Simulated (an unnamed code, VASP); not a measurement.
# Two plane-wave programs on SiC16

File INCAR:

```
SYSTEM = SiC16
PREC = Accurate
ENCUT = 520
EDIFF = 1E-6
ISMEAR = 0
SIGMA = 0.05
LREAL = Auto
LASPH = .TRUE.
NELM = 150
ALGO = Normal
ISIF = 2
LWAVE = .FALSE.
LCHARG = .TRUE.
ISPIN = 2
MAGMOM = 0 0 0 0 0 0 0 0 0 0 0 0 0 0 0 0 2
LORBIT = 11
LDIPOL = .TRUE.
IDIPOL = 3
DIPOL = 0.5 0.5 0.310
GGA = PE
IVDW = 12
LVHAR = .TRUE.
LVACPOTAV = .TRUE.
NBANDS = 52
KPAR = 4
```

The input KPOINTS:

```
Automatic mesh
0
G
  6 6 1
  0 0 0
```

POSCAR

```
SiC16
1.0
    4.9298676323      0.0000000000      0.0000000000
    0.0000000000      4.4224271195      0.0000000000
    0.0000000000      0.0000000000     22.6937497910
C Si
16 1
Direct
    0.2500000000      0.4155274488      0.1762599851
    0.7500000000      0.4155274488      0.1762599851
    0.0000000000      0.5195584910      0.2001803947
    0.5000000000      0.5195584910      0.2001803947
    0.0000000000      0.7272227621      0.2480852155
    0.5000000000      0.7272227621      0.2480852155
    0.2500000000      0.8312538043      0.2720056251
    0.7500000000      0.8312538043      0.2720056251
    0.2500000000      0.0442051686      0.3198734326
    0.7500000000      0.0442051686      0.3198734326
    0.0000000000      0.1500808487      0.3425973485
    0.5000000000      0.1500808487      0.3425973485
    0.0000000000      0.3779776253      0.3900566375
    0.5000000000      0.3779776253      0.3900566375
    0.2500000000      0.4764186278      0.4095290499
    0.7500000000      0.4764186278      0.4095290499
    0.4166666667      0.4764186278      0.5461305384
```

Input for the unnamed code:

```yaml
crystal:
  lattice:
    - [4.9298676323, 0.0, 0.0]
    - [0.0, 4.4224271195, 0.0]
    - [0.0, 0.0, 22.693749791]
  atoms:
    - { symbol: C, position: [0.25, 0.4155274488, 0.1762599851] }
    - { symbol: C, position: [0.75, 0.4155274488, 0.1762599851] }
    - { symbol: C, position: [0.0, 0.519558491, 0.2001803947] }
    - { symbol: C, position: [0.5, 0.519558491, 0.2001803947] }
    - { symbol: C, position: [0.0, 0.7272227621, 0.2480852155] }
    - { symbol: C, position: [0.5, 0.7272227621, 0.2480852155] }
    - { symbol: C, position: [0.25, 0.8312538043, 0.2720056251] }
    - { symbol: C, position: [0.75, 0.8312538043, 0.2720056251] }
    - { symbol: C, position: [0.25, 0.0442051686, 0.3198734326] }
    - { symbol: C, position: [0.75, 0.0442051686, 0.3198734326] }
    - { symbol: C, position: [0.0, 0.1500808487, 0.3425973485] }
    - { symbol: C, position: [0.5, 0.1500808487, 0.3425973485] }
    - { symbol: C, position: [0.0, 0.3779776253, 0.3900566375] }
    - { symbol: C, position: [0.5, 0.3779776253, 0.3900566375] }
    - { symbol: C, position: [0.25, 0.4764186278, 0.4095290499] }
    - { symbol: C, position: [0.75, 0.4764186278, 0.4095290499] }
    - { symbol: Si, position: [0.4166666667, 0.4764186278, 0.5461305384], spin: 2.0 }
basis:
  ecutwfc: 420
kpoints:
  mp_grid: { grid: [6, 6, 1] }
hamiltonian:
  xc: pbe
  pseudopotentials: { kind: paw, paw: { folder: soft_1 } }
  dispersion: d3bj
scf:
  occupations: { method: gaussian, width: 0.05 }
output:
  forces: true
  eigenvalues: true
  populations: true
magnetization:
  spin_polarized: true
efield:
  axis: 3
  dipole_correction: true
  ramp_width: 0.04
```

Alike in both runs: task single point; functional PBE; dispersion D3(BJ); k mesh 6 × 6 × 1; occupations gaussian, width 0.05 eV; collinear spin.

|  | VASP | unnamed code |
| --- | --- | --- |
| version | VASP 6.6.1 | unnamed code |
| potentials or method | VASP PAW PBE potentials, release 64 (C, Si) | scalar-relativistic, plane waves, PAW |
| plane-wave cutoff (eV) | 520 | 420 |
| valence electrons in the cell | 68 | 68 |

```csv
,VASP,unnamed code,unnamed code less VASP
gap on the k mesh at the Fermi level (eV),none,none,-
rms of the force components (eV/Å),0.878,1.046,+0.1678
net moment per atom (μB),0.03,0.12,+0.087
size of the moment on the site where the two differ most (μB),0.04,0.86,+0.818
"work function, face that differs most (eV)",5.96,4.80,-1.161
```

Site moments also hang on the region over which each program counts them. Atom by atom the forces differ by 0.345 eV/Å (rms over components). A gap of «none» marks a metal or a gap that the smearing closes.

Cost of the runs:

- unnamed code: 48 s of wall time on 2 threads of an AMD EPYC 9R45 (Zen 5), started by `dft run input.yaml --threads 2 --pin off --max-ram 6144MiB --backend cpu --events-out ev --progress --plain --runs-dir out`.

Each run was timed once on a shared host, so it is rough. A run may also have computed things that aren't shown. The unnamed code was a development build.
